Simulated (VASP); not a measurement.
Crystal: NbAu3O4.

```
CELL_PARAMETERS angstrom
-3.06320 3.06320 3.06320
3.06320 -3.06320 3.06320
3.06320 3.06320 -3.06320
ATOMIC_POSITIONS crystal
Nb 0.00000 0.00000 0.00000
Au 0.00000 0.50000 0.50000
Au 0.50000 0.00000 0.50000
Au 0.50000 0.50000 0.00000
O 0.34217 0.00000 0.00000
O 0.00000 0.34217 0.00000
O 0.00000 0.00000 0.34217
O 0.65783 0.65783 0.65783
```

```yaml
Program: VASP 6.6.1
Task: relaxation of cell and atoms
Functional: PBEsol
Potentials_or_basis: VASP PAW PBE potentials, release 64 (Nb_sv, Au, O)
Cutoff: 600 eV
k_mesh: 6 × 6 × 6
Occupations: fermi-dirac, width 0.03 eV
Spin: no spin polarisation
```

At the start: pressure 3.8 GPa; volume 14.37 Å³/atom.

**Question.** How do energy, volume and symmetry change on relaxing?

**Answer.** Over 8 steps the energy falls by 50.8 meV/atom and the volume is 13.59 Å³/atom (-5.4 %); space group I-43m (No. 217, to 0.1 Å) before and after.

Step by step:
```tsv
step	energy change (eV)	largest force (eV/Å)	pressure (GPa)	volume (Å³)
1	0.0000	2.4130	3.80	114.97
2	0.2089	1.8298	-14.04	120.74
3	-0.2394	0.3065	-4.62	117.23
4	-0.3789	0.1950	-1.76	112.01
5	-0.4052	0.1392	0.56	108.84
6	-0.4051	0.1365	0.69	108.67
7	-0.4033	0.2070	-0.83	108.89
8	-0.4065	0.0024	0.08	108.76
```

Final structure:
```yaml
crystal:
  lattice:
    - [-3.00702, 3.00702, 3.00702]
    - [3.00702, -3.00702, 3.00702]
    - [3.00702, 3.00702, -3.00702]
  atoms:
    - { symbol: Nb, position: [0.00000, 0.00000, 0.00000] }
    - { symbol: Au, position: [0.00000, 0.50000, 0.50000] }
    - { symbol: Au, position: [0.50000, 0.00000, 0.50000] }
    - { symbol: Au, position: [0.50000, 0.50000, 0.00000] }
    - { symbol: O, position: [0.36231, 0.00000, 0.00000] }
    - { symbol: O, position: [0.00000, 0.36231, 0.00000] }
    - { symbol: O, position: [0.00000, 0.00000, 0.36231] }
    - { symbol: O, position: [0.63769, 0.63769, 0.63769] }
```

Caveat: the PAW data sets were made with another functional, which shifts forces and pressure a little.

Timing: the PBEsol cell relaxation behind this (8 atoms in its input) took 6.4 min of wall time on one MPI rank of Intel Xeon 6975P-C (Granite Rapids). Command: `mpirun -np 1 vasp_std > vasp.out`. The host was shared with other jobs, which can slow a run.
